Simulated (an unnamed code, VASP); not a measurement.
**Two plane-wave programs on CdF2**

Contents of POSCAR:

```
CdF2
1.0
    0.0000000000      2.6940984906      2.6940984906
    2.6940984906      0.0000000000      2.6940984906
    2.6940984906      2.6940984906      0.0000000000
Cd F
1 2
Direct
    0.0000000000      0.0000000000      0.0000000000
    0.2500000000      0.2500000000      0.2500000000
    0.7500000000      0.7500000000      0.7500000000
```

The input INCAR.step1:

```
SYSTEM = CdF2
ALGO = Normal ; EDIFF = 1E-5
ENCUT = 770 ; GGA = PE
GGA_COMPAT = .False. ; ISMEAR = 0
LASPH = .True. ; LCHARG = .False.
LREAL = .False. ; LWAVE = .True.
NBANDS = 24 ; NELM = 120
PREC = Accurate ; SIGMA = 0.05
```

File INCAR.step2:

```
SYSTEM = CdF2
ALGO = Normal ; EDIFF = 1E-6
ENCUT = 770 ; GGA_COMPAT = .False.
ISIF = 2 ; ISMEAR = 0
ISTART = 1 ; LASPH = .True.
LCHARG = .False. ; LMIXTAU = .True.
LREAL = .False. ; LWAVE = .False.
METAGGA = R2SCAN ; NBANDS = 24
NELM = 120 ; PREC = Accurate
SIGMA = 0.05
```

KPOINTS

```
k-points
0
Gamma
  8 8 8
  0 0 0
```

Input for the unnamed code:

```yaml
crystal:
  lattice:
    - [0.0, 2.6940984906, 2.6940984906]
    - [2.6940984906, 0.0, 2.6940984906]
    - [2.6940984906, 2.6940984906, 0.0]
  atoms:
    - { symbol: Cd, position: [0.0, 0.0, 0.0] }
    - { symbol: F, position: [0.25, 0.25, 0.25] }
    - { symbol: F, position: [0.75, 0.75, 0.75] }
basis:
  ecutwfc: 500
  ecutrho_ratio: 4
kpoints:
  mp_grid: { grid: [8, 8, 8] }
hamiltonian:
  xc: r2scan
scf:
  occupations: { method: gaussian, width: 0.05 }
output:
  forces: true
  stress: true
  eigenvalues: true
```

Alike in both runs: task single point; functional r2SCAN; k mesh 8 × 8 × 8; occupations gaussian, width 0.05 eV; no spin polarisation.

|  | VASP | unnamed code |
| --- | --- | --- |
| version | VASP 6.6.1 | unnamed code |
| potentials or method | VASP PAW PBE potentials, release 64 (Cd_sv_GW, F) | scalar-relativistic, plane waves, PAW |
| plane-wave cutoff (eV) | 770 | 500 |
| valence electrons in the cell | 34 | 34 |

```csv
,VASP,unnamed code,unnamed code less VASP
gap on the k mesh at the Fermi level (eV),3.79,3.79,+0.006
least direct gap on the mesh (eV),4.31,4.31,+0.001
pressure (GPa),-0.4,0.0,+0.42
```

VASP's potentials were made for PBE, not for r2SCAN. With one functional, cell and mesh, what is left measures potentials, basis and numerics.

How long it took:

|  | unnamed code | VASP |
| --- | --- | --- |
| wall time | 0.86 s | not given |
| run on | 4 threads | 1 core |
| processor | Intel Xeon 6975P-C (Granite Rapids) | AMD EPYC 7R13 (Zen 3) |
| launch command | `dft run input.yaml --threads 4 --pin off --max-ram 7168MiB --backend cpu --events-out ev --progress --plain --runs-dir out` | `mpirun -np 1 vasp_std > vasp.out` |

Each time is that of a single run on a shared host, so it is rough. A time includes anything else that the run computed. The unnamed code was a development build. These times show the scale of the cost.
